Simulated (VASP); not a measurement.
# Co8Si16HCl in VASP: single point with PBE+D3(BJ)

Aim: the single point of Co8Si16HCl with PBE+D3(BJ).

All numbers are computed with VASP 6.6.1; they aren't measurements. Logs are shortened: lines on timing, memory, paths and dates and some standing lists are left out, and cuts for length are marked.

**1. The cell of the first run**

The cell holds a slab with vacuum, 26 atoms: a = 7.501 Å, b = 7.501 Å, c = 22.594 Å, α = 90.00°, β = 90.00°, γ = 120.00°.

**2. Single point, PBE+D3(BJ)**

INCAR

```
SYSTEM = Co8Si16HCl
PREC = Accurate
ENCUT = 520
EDIFF = 1E-6
ISMEAR = 0
SIGMA = 0.1
LREAL = Auto
LASPH = .True.
NELM = 80
ALGO = Normal
ISIF = 2
LWAVE = .False.
LCHARG = .False.
LDIPOL = .True.
IDIPOL = 3
DIPOL = 0.5 0.5 0.472
GGA = PE
IVDW = 12
NBANDS = 91
```

KPOINTS

```
regular mesh
0
Gamma
  3 3 1
  0 0 0
```

POSCAR

```
Co8Si16HCl
1.0
    7.5013146777      0.0000000000      0.0000000000
   -3.7506573389      6.4963290727      0.0000000000
    0.0000000000      0.0000000000     22.5935983401
Si Co Cl H
16 8 1 1
Direct
    0.5000000000      0.5000000000      0.3540825980
    0.5000000000      0.0000000000      0.3540825980
    0.0000000000      0.5000000000      0.3540825980
    0.0000000000      0.0000000000      0.3540825980
    0.6666666667      0.3333333333      0.4218539829
    0.6666666667      0.8333333333      0.4218539829
    0.1666666667      0.3333333333      0.4218539829
    0.1666666667      0.8333333333      0.4218539829
    0.8336478692      0.6667908759      0.4881822405
    0.8334740241      0.1666994262      0.4881060671
    0.3332903031      0.6667739775      0.4881880099
    0.3332292785      0.1663399206      0.4882027673
   -0.0003688739      0.4991214621      0.5562603224
   -0.0002151368      0.0005331352      0.5562077784
    0.4999964560      0.4998830245      0.5563237780
    0.5012844001      0.0006932305      0.5561199351
    0.3333333333      0.1666666667      0.3879682905
    0.3333333333      0.6666666667      0.3879682905
    0.8333333333      0.1666666667      0.3879682905
    0.8333333333      0.6666666667      0.3879682905
    0.6667098532      0.3334335637      0.5249383924
    0.6667276100      0.8331913540      0.5249911408
    0.1668427237      0.3333797419      0.5249623061
    0.1667022562      0.8332108517      0.5253491763
    0.1759174328      0.8457754678      0.6988999819
    0.1700040216      0.8364824257      0.6408296572
```

Potentials or basis: VASP PAW PBE potentials, release 64 (Si, Co, Cl, H).

Command:

```sh
> cat potpaw_PBE.64/Si/POTCAR potpaw_PBE.64/Co/POTCAR potpaw_PBE.64/Cl/POTCAR potpaw_PBE.64/H/POTCAR > POTCAR
> mpirun -np 1 vasp_std > vasp.out
```

OUTCAR:

```text
SYSTEM = Co8Si16HCl
   PREC = Accurate
   ENCUT = 520
   EDIFF = 1E-6
   ISMEAR = 0
   LREAL = Auto
   LASPH = .True.
   NELM = 80
   ISIF = 2
   GGA = PE
   IVDW = 12
 IVDW          = 12

 ion  position               nearest neighbor table
   1  0.500  0.500  0.354-  20 2.30  17 2.30  18 2.30   7 2.65   6 2.65   5 2.65
   2  0.500  0.000  0.354-  19 2.30  18 2.30  17 2.30   8 2.65   5 2.65   6 2.65
   3  0.000  0.500  0.354-  18 2.30  19 2.30  20 2.30   5 2.65   8 2.65   7 2.65
   4  0.000  0.000  0.354-  17 2.30  20 2.30  19 2.30   6 2.65   7 2.65   8 2.65
   5  0.667  0.333  0.422-  19 2.30  17 2.30  20 2.30  21 2.33  10 2.63   9 2.63  12 2.63   3 2.65
                             2 2.65   1 2.65
   6  0.667  0.833  0.422-  20 2.30  18 2.30  19 2.30  22 2.33  10 2.63  11 2.63   9 2.63   4 2.65
                             1 2.65   2 2.65
   7  0.167  0.333  0.422-  17 2.30  19 2.30  18 2.30  23 2.33  10 2.63  11 2.63  12 2.63   1 2.65
                             4 2.65   3 2.65
   8  0.167  0.833  0.422-  18 2.30  20 2.30  17 2.30  24 2.34   9 2.63  12 2.63  11 2.63   2 2.65
                             3 2.65   4 2.65
   9  0.834  0.667  0.488-  20 2.26  21 2.32  22 2.32  24 2.32   8 2.63   5 2.63   6 2.63  14 2.66
                            13 2.66  15 2.66
  10  0.833  0.167  0.488-  19 2.26  23 2.32  21 2.32  22 2.32   7 2.63   6 2.63   5 2.63  16 2.65
                            14 2.65  13 2.65
  11  0.333  0.667  0.488-  18 2.26  23 2.32  22 2.32  24 2.32   8 2.63   6 2.63   7 2.63  16 2.66
                            13 2.66  15 2.66
  12  0.333  0.166  0.488-  17 2.26  23 2.32  21 2.32  24 2.32   8 2.63   5 2.63   7 2.63  14 2.66
                            16 2.66  15 2.66
  13  1.000  0.499  0.556-  21 2.28  23 2.28  24 2.28  10 2.65  11 2.66   9 2.66
  14  1.000  0.001  0.556-  23 2.27  22 2.28  24 2.28  10 2.65  12 2.66   9 2.66
  15  0.500  0.500  0.556-  23 2.28  21 2.28  22 2.28  12 2.66  11 2.66   9 2.66
  16  0.501  0.001  0.556-  21 2.27  22 2.27  24 2.28  10 2.65  12 2.66  11 2.66
  17  0.333  0.167  0.388-  12 2.26   7 2.30   5 2.30   8 2.30   4 2.30   1 2.30   2 2.30
  18  0.333  0.667  0.388-  11 2.26   8 2.30   6 2.30   7 2.30   3 2.30   2 2.30   1 2.30
  19  0.833  0.167  0.388-  10 2.26   5 2.30   7 2.30   6 2.30   2 2.30   3 2.30   4 2.30
  20  0.833  0.667  0.388-   9 2.26   6 2.30   8 2.30   5 2.30   1 2.30   4 2.30   3 2.30
  21  0.667  0.333  0.525-  16 2.27  13 2.28  15 2.28   9 2.32  12 2.32  10 2.32   5 2.33
  22  0.667  0.833  0.525-  16 2.27  14 2.28  15 2.28   9 2.32  11 2.32  10 2.32   6 2.33
  23  0.167  0.333  0.525-  14 2.27  13 2.28  15 2.28  11 2.32  12 2.32  10 2.32   7 2.33
  24  0.167  0.833  0.525-  13 2.28  14 2.28  16 2.28  11 2.32   9 2.32  12 2.32   8 2.34
  25  0.176  0.846  0.699-  26 1.31
  26  0.170  0.836  0.641-  25 1.31

  LATTYP: Found a hexagonal cell.
 ALAT       =     7.5013146777
 C/A-ratio  =     3.0119518126

  Lattice vectors:

 A1 = (   7.5013146777,   0.0000000000,   0.0000000000)
 A2 = (  -3.7506573389,   6.4963290727,   0.0000000000)
 A3 = (   0.0000000000,   0.0000000000,  22.5935983401)

Analysis of symmetry for initial positions (statically):
=====================================================================
[... 177 lines left out ...]
   GGA     = PE    functional components
   LHFCALC =     F    Hartree Fock is set to
   AEXX    =    0.0000 exact exchange contribution
   IVDW    =    12    specifies the selected vdW correction
   LEPSILON=     F    determine dielectric tensor
   LRPA    =     F    only Hartree local field effects (RPA)
 non-spin polarized calculation
 Gauss-broadening in eV      SIGMA  =   0.10
  energy-cutoff  :      520.00
  volume of cell :     1101.01
 maximum number of plane-waves:     29682
   NGX = 27   NGY = 27   NGZ = 85

 dipolmoment           0.000000      0.000000     -0.082399 electrons x Angstroem

 number of electron     144.0000005 magnetization

 dipolmoment           0.000000      0.000000      0.254153 electrons x Angstroem

 Free energy of the ion-electron system (eV)
  ---------------------------------------------------
  ext. energy  EPLUGINS =         0.00000000
  ---------------------------------------------------
  free energy    TOTEN  =      -151.82094289 eV

  energy without entropy =     -151.77366673  energy(sigma->0) =     -151.79730481

 E-fermi :  -0.8761     XC(G=0):  -4.3993

 val. band max:       -1.0522974410   @ k =   0.3333  -0.0000   0.0000
 cond. band min:      -0.8703843400   @ k =   0.3333   0.3333   0.0000
 fundamental gap:      0.1819131010
 Fermi energy:        -0.8760502359

 k-point     1 :       0.0000    0.0000    0.0000
  band No.  band energies     occupation
      1     -16.2235      2.00000
      2     -13.4352      2.00000
      3     -11.3972      2.00000
      4     -10.5020      2.00000
      5     -10.4922      2.00000
      6     -10.4915      2.00000
[... 424 lines left out ...]
     83       1.8130      0.00000
     84       1.8293      0.00000
 [bands above 84 left out]

------------------------ aborting loop because EDIFF is reached ----------------------------------------

 vacuum level on the upper side and lower side of the slab       (xc-potential included)         0.307        -0.613

 Edisp (eV)   -7.34476

 E8    (eV) :    -3.2268

  FORCE on cell =-STRESS in cart. coord.  units (eV):
  Direction    XX          YY          ZZ          XY          YZ          ZX
  --------------------------------------------------------------------------------------
  -------------------------------------------------------------------------------------
  Total      -9.51596    -9.50875    -0.06292    -0.00849    -0.02245    -0.03428
  in kB     -13.84754   -13.83704    -0.09156    -0.01235    -0.03268    -0.04989
  external pressure =       -9.26 kB  Pullay stress =        0.00 kB

 VOLUME and BASIS-vectors are now :
 -----------------------------------------------------------------------------
  energy-cutoff  :      520.00
  volume of cell :     1101.01
      direct lattice vectors                 reciprocal lattice vectors
     7.501314678  0.000000000  0.000000000     0.133309965  0.076966544  0.000000000
    -3.750657339  6.496329073  0.000000000     0.000000000  0.153933089  0.000000000
     0.000000000  0.000000000 22.593598340     0.000000000  0.000000000  0.044260325

 POSITION                                       TOTAL-FORCE (eV/Angst)
 -----------------------------------------------------------------------------------
      1.87533      3.24816      8.00000         0.000318     -0.000424      0.305404
      3.75066      0.00000      8.00000         0.001131      0.001020      0.305497
     -1.87533      3.24816      8.00000         0.000493     -0.000646      0.305965
      0.00000      0.00000      8.00000        -0.000117      0.001005      0.305541
      3.75066      2.16544      9.53120        -0.005624      0.003317      0.366525
      1.87533      5.41361      9.53120         0.001268     -0.007227      0.370708
[... 18 lines left out ...]
     -1.85260      5.49444     15.79067        -0.001121     -0.008802     -0.136423
     -1.86211      5.43407     14.47865        -0.000142      0.009221      0.140747
 -----------------------------------------------------------------------------------
    total drift:                               -0.001106      0.000382     -0.013076

  FREE ENERGIE OF THE ION-ELECTRON SYSTEM (eV)
  ---------------------------------------------------
  free  energy   TOTEN  =      -159.1657024434 eV

  energy  without entropy=     -159.1184262796  energy(sigma->0) =     -159.14206436

 vacuum level on the upper side and lower side of the slab         4.888         3.948
```

OSZICAR:

```text
N       E                     dE             d eps       ncg     rms          rms(c)
DAV:   1     0.997762699735E+03    0.99776E+03   -0.52553E+04   910   0.128E+03
DAV:   2    -0.515315190566E+02   -0.10493E+04   -0.10002E+04  1073   0.307E+02
DAV:   3    -0.160348767409E+03   -0.10882E+03   -0.10445E+03  1108   0.121E+02
[... 30 lines left out ...]
DAV:  34    -0.151820920933E+03   -0.13741E-04   -0.58553E-07   612   0.390E-03    0.338E-03
DAV:  35    -0.151820932470E+03   -0.11536E-04   -0.60863E-07   649   0.274E-03    0.172E-03
DAV:  36    -0.151820940376E+03   -0.79064E-05   -0.45277E-07   611   0.212E-03    0.545E-04
DAV:  37    -0.151820941981E+03   -0.16044E-05   -0.14446E-07   612   0.164E-03    0.325E-04
DAV:  38    -0.151820942892E+03   -0.91134E-06   -0.59871E-08   548   0.992E-04
   1 F= -.15916570E+03 E0= -.15914206E+03  d E =-.472762E-01
```

stdout:

```text
POSCAR found type information on POSCAR SiCoClH
 POSCAR found :  4 types and      26 ions
 scaLAPACK will be used
 LDA part: xc-table for (Slater+PW92), standard interpolation
 POSCAR, INCAR and KPOINTS ok, starting setup
 FFT: planning ... GRIDC
 FFT: planning ... GRID_SOFT
 FFT: planning ... GRID
 WAVECAR not read
 entering main loop
```

Run time: 22 min. Hardware: 1 thread of Intel Xeon 6975P-C (Granite Rapids), shared host; peak memory 1.2 GiB.

What came out:

| Item | Value |
| --- | --- |
| Free energy | -159.1657 eV |
| Largest force | 0.686 eV/Å |
| Dispersion energy per atom | -0.282 eV |

Forces in eV/Å, atoms in the order of the input:
```
Si   0.000  0.000  0.305
Si   0.001  0.001  0.305
Si   0.000 -0.001  0.306
Si   0.000  0.001  0.306
Si  -0.006  0.003  0.367
Si   0.001 -0.007  0.371
Si   0.008  0.004  0.368
Si   0.001 -0.001  0.383
Si   0.000  0.001  0.019
Si  -0.002 -0.001  0.018
Si   0.001 -0.001  0.019
Si   0.000  0.002  0.017
Si   0.000 -0.001 -0.014
Si  -0.006 -0.005 -0.011
Si   0.001  0.003 -0.006
Si  -0.007 -0.010 -0.006
Co   0.000 -0.006 -0.683
Co  -0.004  0.002 -0.684
Co   0.001  0.000 -0.686
Co   0.005  0.003 -0.685
Co   0.000  0.003 -0.001
Co   0.001  0.000 -0.007
Co   0.000  0.002 -0.002
Co   0.005  0.008 -0.003
Cl  -0.001 -0.009 -0.136
H    0.000  0.009  0.141
```

Levels at points of the mesh, in eV from the Fermi level:
```csv
k point,band 69,band 70,band 71,band 72,band 73,band 74,band 75,band 76
"(0.00, 0.00, 0.00)",-0.87,-0.35,-0.34,-0.34,0.96,0.96,1.01,1.01
```

Caveat: the run has no spin polarisation. Spin polarisation is off, so any magnetic state and its effect on volume and gap are missing.
